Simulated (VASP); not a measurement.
Set up this calculation in VASP 6.6.1, as the native input.

* Task: single point
* Functional: LDA
* Potentials or basis: VASP PAW LDA potentials, release 64 (Bi_d)
* Cutoff: 500 eV
* k mesh: 7 × 7 × 7
* Occupations: fermi-dirac, width 0.1 eV
* Spin: no spin polarisation
* Dipole correction: no
* Further INCAR settings: ALGO = Normal; EDIFF = 1e-06; NBANDS = 30

The structure of Bi lies in POSCAR:

```
Bi
1.0
   -2.5368110000      2.5368110000      4.7253280000
    2.5368110000     -2.5368110000      4.7253280000
    2.5368110000      2.5368110000     -4.7253280000
Bi
3
Direct
    0.7500000000      0.2500000000      0.5000000000
    0.2500000000      0.7500000000      0.5000000000
    0.5000000000      0.5000000000      0.0000000000
```

These files were run (other wordings do the same):

INCAR

```
  PREC = Accurate
  ENCUT = 500
  EDIFF = 1E-6
  ISMEAR = -1
  SIGMA = 0.1
  LREAL = F
  LASPH = T
  NELM = 120
  ALGO = Normal
  ISIF = 2
  LWAVE = F
  LCHARG = F
  NBANDS = 30
  GGA_COMPAT = F
```

KPOINTS

```
Automatic mesh
0
Gamma
  7 7 7
```

Potentials or basis: VASP PAW LDA potentials, release 64 (Bi_d).

Command:

```bash
$ cat potpaw_LDA.64/Bi_d/POTCAR > POTCAR
$ mpirun -np 1 vasp_std > vasp.out
```

Results of the run:

- Pressure: -5.6 GPa

Wall time 3.4 min on 1 thread of Intel Xeon 8259CL, with other jobs on the host, peak memory 0.3 GiB.
